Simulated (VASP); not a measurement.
# HClF2 (P6/mmm) in VASP: further runs

The runs below take HClF2 through single point, with PBE+D3(BJ).

Program: VASP 6.6.1. These are calculated values, not measurements. Logs are shortened: lines on timing, memory, paths and dates and some standing lists are left out, and cuts for length are marked.

**1. The cell of the first run**

The structure is hexagonal, space group P6/mmm (No. 191). Conventional cell: a = 3.629 Å, b = 3.629 Å, c = 6.214 Å, α = 90.00°, β = 90.00°, γ = 120.00°. Within 1.9 Å of H (site symmetry 6/mmm) lie 2 F at 1.39 Å. Cl (site symmetry 6/mmm) has 2 F at 1.72 Å within 2.3 Å. F (site symmetry 6mm) has 1 H at 1.39 Å and 1 Cl at 1.72 Å within 1.9 Å.

The cell was generated, and may not be a known phase.

**2. Single point, PBE+D3(BJ)**

INCAR

```
ALGO     = Normal         # electronic algorithm
EDIFF    = 1E-7           # SCF threshold, eV
ENCUT    = 520            # plane-wave cutoff, eV
GGA      = PE             # functional
ISIF     = 2              # what is computed and relaxed
ISMEAR   = 0              # smearing method
IVDW     = 12             # dispersion correction
LASPH    = True           # aspherical terms in the spheres
LCHARG   = False          # write CHGCAR
LREAL    = False          # projectors in reciprocal space
LWAVE    = False          # write WAVECAR
NBANDS   = 19             # bands
NELM     = 80             # most SCF steps
PREC     = Accurate       # precision mode
SIGMA    = 0.1            # smearing width, eV
```

KPOINTS

```
k-points
0
Gamma
  6 6 4
```

POSCAR

```
HClF2
1.0
    3.6285924600      0.0000000000      0.0000000000
   -1.8142962300      3.1424532500      0.0000000000
    0.0000000000      0.0000000000      6.2142998300
H Cl F
1 1 2
Direct
    0.0000000000      0.0000000000      0.5000000000
    0.0000000000      0.0000000000      0.0000000000
    0.0000000000      0.0000000000      0.2762381000
    0.0000000000      0.0000000000      0.7237619000
```

Potentials or basis: VASP PAW PBE potentials, release 64 (H, Cl, F).

On the command line:

```
$ cat potpaw_PBE.64/H/POTCAR potpaw_PBE.64/Cl/POTCAR potpaw_PBE.64/F/POTCAR > POTCAR
$ mpirun -np 1 vasp_std > vasp.out
```

OUTCAR:

```text
EDIFF = 1E-7
   ENCUT = 520
   GGA = PE
   ISIF = 2
   ISMEAR = 0
   IVDW = 12
   LASPH = True
   LREAL = False
   NELM = 80
   PREC = Accurate
 IVDW          = 12

 ion  position               nearest neighbor table
   1  0.000  0.000  0.500-   3 1.39   4 1.39
   2  0.000  0.000  0.000-   3 1.72   4 1.72
   3  0.000  0.000  0.276-   1 1.39   2 1.72
   4  0.000  0.000  0.724-   1 1.39   2 1.72

  LATTYP: Found a hexagonal cell.
 ALAT       =     3.6285924600
 C/A-ratio  =     1.7125923891

  Lattice vectors:

 A1 = (   3.6285924600,   0.0000000000,   0.0000000000)
 A2 = (  -1.8142962300,   3.1424532500,   0.0000000000)
 A3 = (   0.0000000000,   0.0000000000,   6.2142998300)

Analysis of symmetry for initial positions (statically):
=====================================================================
 Subroutine PRICEL returns:
 Original cell was already a primitive cell.

 Routine SETGRP: Setting up the symmetry group for a
 hexagonal supercell.

 Subroutine GETGRP returns: Found 24 space group operations
 (whereof 24 operations were pure point group operations)
 out of a pool of 24 trial point group operations.

The static configuration has the point symmetry D_6h.

Analysis of symmetry for dynamics (positions and initial velocities):
=====================================================================
 Subroutine PRICEL returns:
 Original cell was already a primitive cell.

 Routine SETGRP: Setting up the symmetry group for a
 hexagonal supercell.

 Subroutine GETGRP returns: Found 24 space group operations
 (whereof 24 operations were pure point group operations)
 out of a pool of 24 trial point group operations.

The dynamic configuration has the point symmetry D_6h.

 Subroutine INISYM returns: Found 24 space group operations
 (whereof 24 operations are pure point group operations),
 and found     1 'primitive' translations

----------------------------------------------------------------------------------------

                                     Primitive cell

  volume of cell :      70.8597

  direct lattice vectors                    reciprocal lattice vectors
     3.628592460  0.000000000  0.000000000     0.275588954  0.159111357  0.000000000
    -1.814296230  3.142453250  0.000000000     0.000000000  0.318222713  0.000000000
     0.000000000  0.000000000  6.214299830     0.000000000  0.000000000  0.160919175

  length of vectors
     3.628592460  3.628592460  6.214299830     0.318222713  0.318222713  0.160919175

  position of ions in fractional coordinates (direct lattice)
     0.000000000  0.000000000  0.500000000
     0.000000000  0.000000000  0.000000000
     0.000000000  0.000000000  0.276238100
     0.000000000  0.000000000  0.723761900

  ion indices of the primitive-cell ions
   primitive index   ion index
                 1           1
                 2           2
                 3           3
                 4           4

----------------------------------------------------------------------------------------

 KPOINTS: k-points

Automatic generation of k-mesh.
 Grid dimensions read from file:
 generate k-points for:    6    6    4

 Generating k-lattice:

  Cartesian coordinates                     Fractional coordinates (reciprocal lattice)
     0.045931492  0.026518559  0.000000000     0.166666667  0.000000000  0.000000000
     0.000000000  0.053037119  0.000000000     0.000000000  0.166666667  0.000000000
     0.000000000  0.000000000  0.040229794     0.000000000  0.000000000  0.250000000

  Length of vectors
     0.053037119  0.053037119  0.040229794

  Shift w.r.t. Gamma in fractional coordinates (k-lattice)
     0.000000000  0.000000000  0.000000000

 Subroutine IBZKPT returns following result:
 ===========================================

 Found     21 irreducible k-points:

 Following reciprocal coordinates:
            Coordinates               Weight
  0.000000  0.000000  0.000000      1.000000
  0.166667  0.000000  0.000000      6.000000
  0.333333  0.000000  0.000000      6.000000
  0.500000  0.000000  0.000000      3.000000
  0.166667  0.166667  0.000000      6.000000
  0.333333  0.166667  0.000000     12.000000
[... 13 lines left out ...]
  0.333333  0.166667  0.500000     12.000000
  0.333333  0.333333  0.500000      2.000000
   k-points           NKPTS =     21   k-points in BZ     NKDIM =     21   number of bands    NBANDS=     19
   number of dos      NEDOS =    301   number of ions     NIONS =      4
   total plane-waves  NPLWV =  37632
   dimension x,y,z NGX =    28 NGY =   28 NGZ =   48
   dimension x,y,z NGXF=    56 NGYF=   56 NGZF=   96
   ions per type =               1   1   2
   NGX,Y,Z   is equivalent  to a cutoff of  12.83, 12.83, 12.84 a.u.
   NGXF,Y,Z  is equivalent  to a cutoff of  25.66, 25.66, 25.68 a.u.
 SYSTEM =  unknown system
   PREC   = accura    normal or accurate (medium, high low for compatibility)
   ISTART =      0    job   : 0-new  1-cont  2-samecut
   ICHARG =      2    charge: 1-file 2-atom 10-const
   ISPIN  =      1    spin polarized calculation?
   LNONCOLLINEAR =      F non collinear calculations
   LSORBIT =      F    spin-orbit coupling
   LASPH  =      T    aspherical Exc in radial PAW
   ENCUT  =  520.0 eV  38.22 Ry    6.18 a.u.   6.75  6.75 11.55*2*pi/ulx,y,z
   NELM   =     80;   NELMIN=  2; NELMDL= -5     # of ELM steps
   EDIFF  = 0.1E-06   stopping-criterion for ELM
   LREAL  =      F    real-space projection
   EDIFFG = 0.1E-05   stopping-criterion for IOM
   NSW    =      0    number of steps for IOM
   IBRION =     -1    ionic relax: 0-MD 1-quasi-New 2-CG
   NFREE  =      0    steps in history (QN), initial steepest desc. (CG)
   ISIF   =      2    stress and relaxation
   ISYM   =      2    0-nonsym 1-usesym 2-fastsym
   POTIM  = 0.5000    time-step for ionic-motion
   TEBEG  =    0.0;   TEEND  =   0.0 temperature during run
   PSTRESS=    0.0 pullay stress
   NELECT =      22.0000    total number of electrons
   NUPDOWN=      -1.0000    fix difference up-down
   EMIN   =  10.00;   EMAX   =-10.00  energy-range for DOS
   EFERMI =   0.00;   METHOD = LEGACY
   ISMEAR =     0;   SIGMA  =   0.10  broadening in eV -4-tet -1-fermi 0-gaus
   EFERMI_NEDOS =   21; number of points for ismear=-14 and -15
   IALGO  =     38    algorithm
   IMIX   =      4    mixing-type and parameters
     AMIX     =   0.40;   BMIX     =  1.00
     AMIX_MAG =   1.60;   BMIX_MAG =  1.00
  volume/ion in A,a.u.               =      17.71       119.55
  Fermi-wavevector in a.u.,A,eV,Ry     =   1.108535  2.094827 16.719510  1.228849
  Thomas-Fermi vector in A             =   2.245063
   LORBIT       =      0    0 simple, 1 ext, 2 COOP (PROOUT), +10 PAW based schemes
   GGA     = PE    functional components
   LHFCALC =     F    Hartree Fock is set to
   AEXX    =    0.0000 exact exchange contribution
   IVDW    =    12    specifies the selected vdW correction
   LEPSILON=     F    determine dielectric tensor
   LRPA    =     F    only Hartree local field effects (RPA)
 non-spin polarized calculation
 Gauss-broadening in eV      SIGMA  =   0.10
  energy-cutoff  :      520.00
  volume of cell :       70.86
 maximum number of plane-waves:      1928
 NGX is ok and might be reduce to    28

 number of electron      21.9999986 magnetization

 Free energy of the ion-electron system (eV)
  ---------------------------------------------------
  ext. energy  EPLUGINS =         0.00000000
  ---------------------------------------------------
  free energy    TOTEN  =       -10.22169235 eV

  energy without entropy =      -10.22169235  energy(sigma->0) =      -10.22169235

 E-fermi :  -1.1995     XC(G=0):  -7.1456

 val. band max:       -1.5995574418   @ k =   0.0000   0.0000   0.5000
 cond. band min:      -0.8117159949   @ k =   0.0000   0.0000   0.5000
 fundamental gap:      0.7878414469
 Fermi energy:        -1.1995119722

 k-point     1 :       0.0000    0.0000    0.0000
  band No.  band energies     occupation
      1     -26.1395      2.00000
      2     -25.6098      2.00000
      3     -16.4404      2.00000
      4     -10.1317      2.00000
      5      -7.9327      2.00000
      6      -6.4690      2.00000
[... 11 lines left out ...]
     18      11.1233      0.00000
     19      14.9328      0.00000

 k-point     2 :       0.1667    0.0000    0.0000
  band No.  band energies     occupation
      1     -26.1285      2.00000
      2     -25.6023      2.00000
      3     -16.3925      2.00000
      4     -10.1202      2.00000
      5      -7.8927      2.00000
      6      -6.6408      2.00000
[... 11 lines left out ...]
     18      11.7978      0.00000
     19      13.6279      0.00000

 k-point     3 :       0.3333    0.0000    0.0000
  band No.  band energies     occupation
      1     -26.1062      2.00000
      2     -25.5867      2.00000
      3     -16.2934      2.00000
      4     -10.0970      2.00000
      5      -7.7833      2.00000
      6      -7.0080      2.00000
[... 11 lines left out ...]
     18      11.8226      0.00000
     19      12.3045      0.00000

 k-point     4 :       0.5000    0.0000    0.0000
  band No.  band energies     occupation
      1     -26.0950      2.00000
      2     -25.5788      2.00000
      3     -16.2423      2.00000
      4     -10.0855      2.00000
      5      -7.6854      2.00000
      6      -7.2327      2.00000
[... 11 lines left out ...]
     18      11.3969      0.00000
     19      12.2127      0.00000

 k-point     5 :       0.1667    0.1667    0.0000
  band No.  band energies     occupation
      1     -26.1118      2.00000
      2     -25.5904      2.00000
      3     -16.3186      2.00000
      4     -10.1028      2.00000
      5      -7.8175      2.00000
      6      -6.8713      2.00000
[... 11 lines left out ...]
     18      11.7579      0.00000
     19      12.8064      0.00000

 k-point     6 :       0.3333    0.1667    0.0000
  band No.  band energies     occupation
      1     -26.0953      2.00000
      2     -25.5788      2.00000
      3     -16.2426      2.00000
      4     -10.0855      2.00000
      5      -7.6999      2.00000
      6      -7.1171      2.00000
[... 11 lines left out ...]
     18      11.1333      0.00000
     19      11.3153      0.00000

 k-point     7 :       0.3333    0.3333    0.0000
  band No.  band energies     occupation
      1     -26.0896      2.00000
      2     -25.5748      2.00000
      3     -16.2170      2.00000
      4     -10.0797      2.00000
      5      -7.6532      2.00000
      6      -6.9880      2.00000
[... 11 lines left out ...]
     18      10.7010      0.00000
     19      10.7010      0.00000

 k-point     8 :       0.0000    0.0000    0.2500
  band No.  band energies     occupation
      1     -26.0722      2.00000
      2     -25.6920      2.00000
      3     -16.2692      2.00000
      4     -11.0636      2.00000
      5      -6.6970      2.00000
      6      -6.4214      2.00000
[... 190 lines left out ...]
 k-point    17 :       0.3333    0.0000    0.5000
  band No.  band energies     occupation
      1     -25.9093      2.00000
      2     -25.8116      2.00000
      3     -15.9226      2.00000
      4     -11.6489      2.00000
      5      -6.9155      2.00000
      6      -6.4675      2.00000
[... 11 lines left out ...]
     18      10.8874      0.00000
     19      13.0897      0.00000

 k-point    18 :       0.5000    0.0000    0.5000
  band No.  band energies     occupation
      1     -25.8991      2.00000
      2     -25.8028      2.00000
      3     -15.8694      2.00000
      4     -11.6279      2.00000
      5      -7.0846      2.00000
      6      -6.5028      2.00000
[... 11 lines left out ...]
     18      10.3232      0.00000
     19      12.8162      0.00000

 k-point    19 :       0.1667    0.1667    0.5000
  band No.  band energies     occupation
      1     -25.9143      2.00000
      2     -25.8159      2.00000
      3     -15.9488      2.00000
      4     -11.6593      2.00000
      5      -6.7940      2.00000
      6      -6.4871      2.00000
[... 11 lines left out ...]
     18      10.8845      0.00000
     19      12.6899      0.00000

 k-point    20 :       0.3333    0.1667    0.5000
  band No.  band energies     occupation
      1     -25.8989      2.00000
      2     -25.8027      2.00000
      3     -15.8698      2.00000
      4     -11.6280      2.00000
      5      -6.9904      2.00000
      6      -6.6038      2.00000
[... 11 lines left out ...]
     18      10.4702      0.00000
     19      12.3083      0.00000

 k-point    21 :       0.3333    0.3333    0.5000
  band No.  band energies     occupation
      1     -25.8940      2.00000
      2     -25.7982      2.00000
      3     -15.8431      2.00000
      4     -11.6174      2.00000
      5      -6.8511      2.00000
      6      -6.8511      2.00000
[... 11 lines left out ...]
     18      11.0930      0.00000
     19      11.0931      0.00000

------------------------ aborting loop because EDIFF is reached ----------------------------------------

 Edisp (eV)   -0.21742

 E8    (eV) :    -0.0584

  FORCE on cell =-STRESS in cart. coord.  units (eV):
  Direction    XX          YY          ZZ          XY          YZ          ZX
  --------------------------------------------------------------------------------------
  -------------------------------------------------------------------------------------
  Total       0.14838     0.14838     3.80473     0.00000     0.00000    -0.00000
  in kB       3.35506     3.35506    86.02703     0.00000     0.00000    -0.00000
  external pressure =       30.91 kB  Pullay stress =        0.00 kB

 VOLUME and BASIS-vectors are now :
 -----------------------------------------------------------------------------
  energy-cutoff  :      520.00
  volume of cell :       70.86
      direct lattice vectors                 reciprocal lattice vectors
     3.628592460  0.000000000  0.000000000     0.275588954  0.159111357  0.000000000
    -1.814296230  3.142453250  0.000000000     0.000000000  0.318222713  0.000000000
     0.000000000  0.000000000  6.214299830     0.000000000  0.000000000  0.160919175

 POSITION                                       TOTAL-FORCE (eV/Angst)
 -----------------------------------------------------------------------------------
      0.00000      0.00000      3.10715         0.000000      0.000000      0.000000
      0.00000      0.00000      0.00000         0.000000      0.000000      0.000000
      0.00000      0.00000      1.71663         0.000000      0.000000      6.164251
      0.00000      0.00000      4.49767        -0.000000     -0.000000     -6.164251
 -----------------------------------------------------------------------------------
    total drift:                               -0.000000     -0.000000      0.000000

  FREE ENERGIE OF THE ION-ELECTRON SYSTEM (eV)
  ---------------------------------------------------
  free  energy   TOTEN  =       -10.4391121594 eV

  energy  without entropy=      -10.4391121592  energy(sigma->0) =      -10.43911216
```

Run time: 19 s. Hardware: 1 thread of Intel Xeon 6975P-C (Granite Rapids), shared host; peak memory 0.19 GiB.

Results:

| Property | Result |
| --- | --- |
| Free energy | -10.4391 eV |
| Pressure | 3.1 GPa |
| Largest force | 6.164 eV/Å |
| Band gap on the k mesh | 0.79 eV |
| Dispersion energy per atom | -0.054 eV |

Forces in eV/Å, atoms in the order of the input:
```
H    0.000  0.000  0.000
Cl   0.000  0.000  0.000
F    0.000  0.000  6.164
F    0.000  0.000 -6.164
```

Levels at points of the mesh, in eV from the valence-band top:
```
           k point  band 8  band 9  band 10  band 11  band 12  band 13  band 14  band 15
(0.00, 0.00, 0.00)   -4.19   -4.19    -0.06    -0.06     3.86     4.58     6.45     9.50
(0.50, 0.00, 0.00)   -4.58   -4.27    -1.32    -0.34     5.02     5.04     8.15     8.64
(0.00, 0.00, 0.50)   -4.34   -4.00     0.00     0.00     0.79     6.75     6.92     8.33
(0.50, 0.00, 0.50)   -4.43   -3.82    -1.20    -0.28     1.45     7.82     8.22     9.00
```

Caveat: the stress differs along the axes, from 0 to 9 GPa; forces of over 1 eV/Å act on the atoms, so gaps and moduli don't describe the material at rest. A k mesh can miss the band edges.

**3. Single point, PBE+D3(BJ)**

This run uses another cell than the first one, of 17.88 Å³/atom.

INCAR

```
SYSTEM = HClF2
ALGO = Normal ; EDIFF = 1E-6
ENCUT = 520 ; GGA = PE
ISIF = 2 ; ISMEAR = 0
IVDW = 12 ; LASPH = .True.
LCHARG = .False. ; LREAL = .False.
LWAVE = .False. ; NBANDS = 19
NELM = 60 ; PREC = Accurate
SIGMA = 0.1
```

KPOINTS

```
k-points
0
Gamma
  6 6 4
  0 0 0
```

POSCAR

```
HClF2
1.0
    3.6932262808      0.0000000000      0.0000000000
   -1.8466131404      3.1984277811      0.0000000000
    0.0000000000      0.0000000000      6.0533242042
H Cl F
1 1 2
Direct
    0.0000000000      0.0000000000      0.5000000000
    0.0000000000      0.0000000000      0.0000000000
    0.0000000000      0.0000000000      0.3128437839
    0.0000000000      0.0000000000      0.6871562161
```

Potentials or basis: VASP PAW PBE potentials, release 64 (H, Cl, F).

On the command line:

```
$ cat potpaw_PBE.64/H/POTCAR potpaw_PBE.64/Cl/POTCAR potpaw_PBE.64/F/POTCAR > POTCAR
$ mpirun -np 1 vasp_std > vasp.out
```

Wall time 15 s (1 thread of Intel Xeon 6975P-C (Granite Rapids), shared host); peak memory 0.2 GiB.

Results (log left out):

```yaml
Free_energy: -11.9172 eV
Pressure: -0.1 GPa
Largest_force: 0.095 eV/Å
Band_gap_on_the_k_mesh: 1.08 eV
Dispersion_energy_per_atom: -0.050 eV
```

Forces in eV/Å, atoms in the order of the input:
```
H    0.000  0.000  0.000
Cl   0.000  0.000  0.000
F    0.000  0.000 -0.095
F    0.000  0.000  0.095
```

Stress tensor (GPa, compression positive):
```
 0.02  0.00  0.00
 0.00  0.02  0.00
 0.00  0.00 -0.22
```

Levels at points of the mesh, in eV from the valence-band top:
```csv
k point,band 9,band 10,band 11,band 12,band 13,band 14
"(0.00, 0.00, 0.00)",-2.81,-0.12,-0.12,3.00,6.41,9.38
"(0.50, 0.00, 0.00)",-2.88,-1.28,-0.38,3.20,9.28,10.13
"(0.00, 0.00, 0.50)",-3.16,0.00,0.00,1.08,7.36,7.68
"(0.50, 0.00, 0.50)",-3.10,-1.03,-0.24,1.36,9.73,10.04
```

A k mesh can miss the band edges.
